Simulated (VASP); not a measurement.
# Al4Co in VASP: further runs

Runs on Al4Co. Level: PBE. Tasks: single point.

All numbers are computed with VASP 6.6.1; they aren't measurements. Logs are shortened: lines on timing, memory, paths and dates and some standing lists are left out, and cuts for length are marked.

## 1. The cell of the first run

The typed cell holds 10 atoms: a = 4.179 Å, b = 4.179 Å, c = 8.928 Å, α = 89.98°, β = 89.99°, γ = 89.94°.

## 2. Single point, PBE

INCAR

```
PREC = Accurate
ENCUT = 520
EDIFF = 1E-6
ISMEAR = 0
SIGMA = 0.2
LREAL = F
LASPH = T
NELM = 80
ALGO = Fast
ISIF = 2
LWAVE = F
LCHARG = T
GGA = PE
LELF = T
LVHAR = T
NBANDS = 32
```

KPOINTS

```
regular mesh
0
Gamma
  6 6 4
```

POSCAR

```
Al4Co
1.0
    4.1794238040      0.0022738863      0.0003593913
    0.0022585461      4.1787660666      0.0005510457
    0.0011601950      0.0013297366      8.9278461887
Al Co
8 2
Direct
    1.0000365528     -0.0000477173      0.0000030339
    0.5000567992      0.5000355888      0.0000032072
   -0.0000621483      0.4998575332      0.4852620591
    0.5000381057      0.0001516636      0.5147360381
    0.0001468436      0.0000883673      0.2949839683
    0.5000425258      0.5004567283      0.2949784414
    0.4998070628      0.4999217165      0.7050122728
   -0.0000521137     -0.0004747538      0.7050276378
    1.0000528463      0.5000881671      0.1753231424
    0.4999335257     -0.0000772938      0.8246701990
```

Potentials or basis: VASP PAW PBE potentials, release 64 (Al, Co).

Run with:

```console
$ cat potpaw_PBE.64/Al/POTCAR potpaw_PBE.64/Co/POTCAR > POTCAR
$ mpirun -np 1 vasp_std > vasp.out
```

OUTCAR:

```text
PREC = Accurate
   ENCUT = 520
   EDIFF = 1E-6
   ISMEAR = 0
   LREAL = F
   LASPH = T
   NELM = 80
   ISIF = 2
   GGA = PE

 ion  position               nearest neighbor table
   1  0.000  1.000  0.000-   9 2.61  10 2.61   9 2.61  10 2.61   8 2.63   5 2.63   2 2.95   2 2.95
                             2 2.96   2 2.96
   2  0.500  0.500  0.000-  10 2.61   9 2.61   9 2.61  10 2.61   6 2.63   7 2.63   1 2.95   1 2.95
                             1 2.96   1 2.96
   3  1.000  0.500  0.485-   5 2.69   6 2.69   6 2.69   5 2.69   9 2.77   8 2.87   7 2.87   7 2.87
                             8 2.87   4 2.96   4 2.97   4 2.97   4 2.97
   4  0.500  0.000  0.515-   7 2.69   8 2.69   8 2.69   7 2.69  10 2.77   6 2.87   5 2.87   5 2.87
                             6 2.87   3 2.96   3 2.97   3 2.97   3 2.97
   5  0.000  0.000  0.295-   9 2.35   9 2.35   1 2.63   3 2.69   3 2.69   4 2.87   4 2.87   6 2.95
                             6 2.95   6 2.96   6 2.96
   6  0.500  0.500  0.295-   9 2.35   9 2.35   2 2.63   3 2.69   3 2.69   4 2.87   4 2.87   5 2.95
                             5 2.95   5 2.96   5 2.96
   7  0.500  0.500  0.705-  10 2.35  10 2.35   2 2.63   4 2.69   4 2.69   3 2.87   3 2.87   8 2.95
                             8 2.96   8 2.96   8 2.96
   8  1.000  1.000  0.705-  10 2.35  10 2.35   1 2.63   4 2.69   4 2.69   3 2.87   3 2.87   7 2.95
                             7 2.96   7 2.96   7 2.96
   9  0.000  0.500  0.175-   5 2.35   6 2.35   5 2.35   6 2.35   1 2.61   2 2.61   2 2.61   1 2.61
                             3 2.77
  10  0.500  1.000  0.825-   7 2.35   8 2.35   7 2.35   8 2.35   2 2.61   1 2.61   2 2.61   1 2.61
                             4 2.77

  LATTYP: Found a triclinic cell.
 ALAT       =     4.1787667133
 B/A-ratio  =     1.0001573969
 C/A-ratio  =     2.1364787689
 COS(alpha) =     0.0002160240
 COS(beta)  =     0.0002808808
 COS(gamma) =     0.0010845595

  Lattice vectors:

 A1 = (  -0.0022585461,  -4.1787660666,  -0.0005510457)
 A2 = (  -4.1794238040,  -0.0022738863,  -0.0003593913)
 A3 = (  -0.0011601950,  -0.0013297366,  -8.9278461887)

Analysis of symmetry for initial positions (statically):
=====================================================================
 Subroutine PRICEL returns:
 Original cell was already a primitive cell.

 Routine SETGRP: Setting up the symmetry group for a
 triclinic supercell.

 Subroutine GETGRP returns: Found  1 space group operations
 (whereof  1 operations were pure point group operations)
 out of a pool of  2 trial point group operations.

The static configuration has the point symmetry C_1 .

Analysis of symmetry for dynamics (positions and initial velocities):
=====================================================================
 Subroutine PRICEL returns:
 Original cell was already a primitive cell.

 Routine SETGRP: Setting up the symmetry group for a
 triclinic supercell.

 Subroutine GETGRP returns: Found  1 space group operations
 (whereof  1 operations were pure point group operations)
 out of a pool of  2 trial point group operations.

The dynamic configuration has the point symmetry C_1 .

 Subroutine INISYM returns: Found  1 space group operations
 (whereof  1 operations are pure point group operations),
 and found     1 'primitive' translations

----------------------------------------------------------------------------------------

                                     Primitive cell

  volume of cell :     155.9233

  direct lattice vectors                    reciprocal lattice vectors
     4.179423804  0.002273886  0.000359391     0.239267505 -0.000129316 -0.000031074
     0.002258546  4.178766067  0.000551046    -0.000130195  0.239305168 -0.000035626
     0.001160195  0.001329737  8.927846189    -0.000009624 -0.000014765  0.112009102

  length of vectors
     4.179424438  4.178766713  8.927846363     0.239267542  0.239305206  0.112009103

  position of ions in fractional coordinates (direct lattice)
     0.000036553  0.999952283  0.000003034
     0.500056799  0.500035589  0.000003207
     0.999937852  0.499857533  0.485262059
     0.500038106  0.000151664  0.514736038
     0.000146844  0.000088367  0.294983968
     0.500042526  0.500456728  0.294978441
     0.499807063  0.499921716  0.705012273
     0.999947886  0.999525246  0.705027638
     0.000052846  0.500088167  0.175323142
     0.499933526  0.999922706  0.824670199

  ion indices of the primitive-cell ions
   primitive index   ion index
                 1           1
                 2           2
                 3           3
                 4           4
                 5           5
                 6           6
                 7           7
                 8           8
                 9           9
                10          10

----------------------------------------------------------------------------------------

 KPOINTS: regular mesh

Automatic generation of k-mesh.
 Grid dimensions read from file:
 generate k-points for:    6    6    4

 Generating k-lattice:

  Cartesian coordinates                     Fractional coordinates (reciprocal lattice)
     0.039877917 -0.000021553 -0.000005179     0.166666667  0.000000000  0.000000000
    -0.000021699  0.039884195 -0.000005938    -0.000000000  0.166666667 -0.000000000
    -0.000002406 -0.000003691  0.028002275     0.000000000  0.000000000  0.250000000

  Length of vectors
     0.039877924  0.039884201  0.028002276

  Shift w.r.t. Gamma in fractional coordinates (k-lattice)
     0.000000000  0.000000000  0.000000000

 Subroutine IBZKPT returns following result:
 ===========================================

 Found     76 irreducible k-points:

 Following reciprocal coordinates:
            Coordinates               Weight
  0.000000  0.000000  0.000000      1.000000
  0.166667  0.000000 -0.000000      2.000000
  0.333333  0.000000  0.000000      2.000000
  0.500000  0.000000  0.000000      1.000000
 -0.000000  0.166667 -0.000000      2.000000
  0.166667  0.166667  0.000000      2.000000
[... 16 lines left out ...]
  0.333333 -0.000000  0.250000      2.000000
  0.500000  0.000000  0.250000      2.000000
 [... further k-points ...]
   k-points           NKPTS =     76   k-points in BZ     NKDIM =     76   number of bands    NBANDS=     32
   number of dos      NEDOS =    301   number of ions     NIONS =     10
   total plane-waves  NPLWV =  71680
   dimension x,y,z NGX =    32 NGY =   32 NGZ =   70
   dimension x,y,z NGXF=    64 NGYF=   64 NGZF=  140
   ions per type =               8   2
   NGX,Y,Z   is equivalent  to a cutoff of  12.73, 12.73, 13.03 a.u.
   NGXF,Y,Z  is equivalent  to a cutoff of  25.46, 25.46, 26.07 a.u.
 SYSTEM =  unknown system
   PREC   = accura    normal or accurate (medium, high low for compatibility)
   ISTART =      0    job   : 0-new  1-cont  2-samecut
   ICHARG =      2    charge: 1-file 2-atom 10-const
   ISPIN  =      1    spin polarized calculation?
   LNONCOLLINEAR =      F non collinear calculations
   LSORBIT =      F    spin-orbit coupling
   LASPH  =      T    aspherical Exc in radial PAW
   ENCUT  =  520.0 eV  38.22 Ry    6.18 a.u.   7.77  7.77 16.60*2*pi/ulx,y,z
   NELM   =     80;   NELMIN=  2; NELMDL= -5     # of ELM steps
   EDIFF  = 0.1E-05   stopping-criterion for ELM
   LREAL  =      F    real-space projection
   EDIFFG = 0.1E-04   stopping-criterion for IOM
   NSW    =      0    number of steps for IOM
   IBRION =     -1    ionic relax: 0-MD 1-quasi-New 2-CG
   NFREE  =      0    steps in history (QN), initial steepest desc. (CG)
   ISIF   =      2    stress and relaxation
   ISYM   =      2    0-nonsym 1-usesym 2-fastsym
   POTIM  = 0.5000    time-step for ionic-motion
   TEBEG  =    0.0;   TEEND  =   0.0 temperature during run
   PSTRESS=    0.0 pullay stress
   NELECT =      42.0000    total number of electrons
   NUPDOWN=      -1.0000    fix difference up-down
   EMIN   =  10.00;   EMAX   =-10.00  energy-range for DOS
   EFERMI =   0.00;   METHOD = LEGACY
   ISMEAR =     0;   SIGMA  =   0.20  broadening in eV -4-tet -1-fermi 0-gaus
   EFERMI_NEDOS =   21; number of points for ismear=-14 and -15
   IALGO  =     68    algorithm
   IMIX   =      4    mixing-type and parameters
     AMIX     =   0.40;   BMIX     =  1.00
     AMIX_MAG =   1.60;   BMIX_MAG =  1.00
  volume/ion in A,a.u.               =      15.59       105.22
  Fermi-wavevector in a.u.,A,eV,Ry     =   1.057274  1.997958 15.208980  1.117828
  Thomas-Fermi vector in A             =   2.192541
   LORBIT       =      0    0 simple, 1 ext, 2 COOP (PROOUT), +10 PAW based schemes
   GGA     = PE    functional components
   LHFCALC =     F    Hartree Fock is set to
   AEXX    =    0.0000 exact exchange contribution
   IVDW    =     0    specifies the selected vdW correction
   LEPSILON=     F    determine dielectric tensor
   LRPA    =     F    only Hartree local field effects (RPA)
 non-spin polarized calculation
 RMM-DIIS sequential band-by-band and
 Gauss-broadening in eV      SIGMA  =   0.20
  energy-cutoff  :      520.00
  volume of cell :      155.92
 maximum number of plane-waves:      4232
   NGX = 15   NGY = 15   NGZ = 33

 number of electron      41.9999997 magnetization

 Free energy of the ion-electron system (eV)
  ---------------------------------------------------
  ext. energy  EPLUGINS =         0.00000000
  ---------------------------------------------------
  free energy    TOTEN  =       -46.37357835 eV

  energy without entropy =      -46.32007420  energy(sigma->0) =      -46.34682627

 E-fermi :   7.7255     XC(G=0): -10.4788

 val. band max:        7.7019075443   @ k =   0.0000   0.0000   0.0000
 cond. band min:       7.7760581172   @ k =   0.0000   0.0000   0.0000
 fundamental gap:      0.0741505729
 Fermi energy:         7.7254728215

 k-point     1 :       0.0000    0.0000    0.0000
  band No.  band energies     occupation
      1      -3.0429      2.00000
      2      -0.9531      2.00000
      3      -0.5017      2.00000
      4       3.8090      2.00000
      5       3.8583      2.00000
      6       4.4213      2.00000
[... 24 lines left out ...]
     31      12.6598      0.00000
     32      12.6791      0.00000
[... 774 lines left out ...]
      2      -0.9445      2.00000
      3       0.6318      2.00000
      4       0.6328      2.00000
      5       2.2126      2.00000
      6       2.2144      2.00000
[... 24 lines left out ...]
     31      11.6924      0.00000
     32      11.6936      0.00000

 [... further k-points ...]
[... 5 lines left out ...]
  --------------------------------------------------------------------------------------
  -------------------------------------------------------------------------------------
  Total        0.0868366      0.1149908      0.0735264     -0.0507100     -0.0161007     -0.0134448
  in kB        0.8922825      1.1815791      0.7555146     -0.5210663     -0.1654415     -0.1381508
  external PRESSURE =       0.9431254 kB  Pullay stress =       0.0000000 kB

 VOLUME and BASIS-vectors are now :
 -----------------------------------------------------------------------------
  energy-cutoff  :      520.00
  volume of cell :      155.92
      direct lattice vectors                 reciprocal lattice vectors
     4.179423804  0.002273886  0.000359391     0.239267505 -0.000129316 -0.000031074
     0.002258546  4.178766067  0.000551046    -0.000130195  0.239305168 -0.000035626
     0.001160195  0.001329737  8.927846189    -0.000009624 -0.000014765  0.112009102

 POSITION                                       TOTAL-FORCE (eV/Angst)
 -----------------------------------------------------------------------------------
      0.00241      4.17857      0.00058        -0.000959      0.002750     -0.000268
      2.09108      2.09067      0.00048         0.000302     -0.002558     -0.000264
      4.18086      2.09171      4.33298         0.000081      0.000373      0.011953
      2.09047      0.00246      4.59566         0.000082     -0.000424     -0.011818
      0.00096      0.00076      2.63357        -0.000465     -0.001346      0.002299
      2.09136      2.09282      2.63398        -0.000820     -0.001945      0.002136
      2.09085      2.09113      6.29470         0.000617      0.001159     -0.001994
      4.18228      4.17999      6.29529         0.000369      0.002234     -0.002517
      0.00155      2.08998      1.56553         0.000893      0.001444     -0.011157
      2.09265      4.18068      7.36326        -0.000101     -0.001687      0.011630
 -----------------------------------------------------------------------------------
    total drift:                               -0.000002     -0.000000      0.000002

  FREE ENERGIE OF THE ION-ELECTRON SYSTEM (eV)
  ---------------------------------------------------
  free  energy   TOTEN  =       -46.3735783493 eV

  energy  without entropy=      -46.3200741978  energy(sigma->0) =      -46.34682627
```

Run time: 6.8 min. Hardware: 1 thread of AMD EPYC 9R45 (Zen 5), shared host; peak memory 0.41 GiB.

What came out:

```yaml
Free_energy: -46.3736 eV
Pressure: 0.1 GPa
Largest_force: 0.012 eV/Å
Band_gap_on_the_k_mesh: zero (bands 21 and 22 overlap by 2.20 eV)
```

Forces on the atoms (eV/Å):
```
Al  -0.001  0.003  0.000
Al   0.000 -0.003  0.000
Al   0.000  0.000  0.012
Al   0.000  0.000 -0.012
Al   0.000 -0.001  0.002
Al  -0.001 -0.002  0.002
Al   0.001  0.001 -0.002
Al   0.000  0.002 -0.003
Co   0.001  0.001 -0.011
Co   0.000 -0.002  0.012
```

Levels at points of the mesh, in eV from the Fermi level:
```tsv
k point	band 18	band 19	band 20	band 21	band 22	band 23	band 24	band 25
(0.00, 0.00, 0.00)	-1.20	-0.02	0.05	0.06	0.23	0.23	1.30	1.76
(0.50, 0.00, 0.00)	-0.85	-0.27	-0.27	0.05	0.05	1.10	1.10	1.55
(0.00, 0.50, 0.00)	-0.85	-0.27	-0.27	0.05	0.05	1.09	1.09	1.55
(0.50, 0.50, 0.00)	-1.51	-1.36	-1.36	-0.75	-0.75	0.69	0.70	1.84
(0.00, 0.00, 0.50)	-1.04	-0.94	-0.94	1.09	1.34	1.68	1.88	1.88
(0.50, 0.00, 0.50)	-1.02	-0.46	-0.46	0.45	0.45	1.13	1.13	2.54
(0.00, 0.50, 0.50)	-1.02	-0.46	-0.46	0.45	0.45	1.13	1.13	2.54
(0.50, 0.50, 0.50)	-1.51	-1.41	-1.41	-1.12	-1.12	0.38	0.39	0.99
```

Caveat: the run has no spin polarisation.

(Continued in part 2 of 2.)

The gap in the log of VASP goes by the Fermi energy; the results here count the filled bands.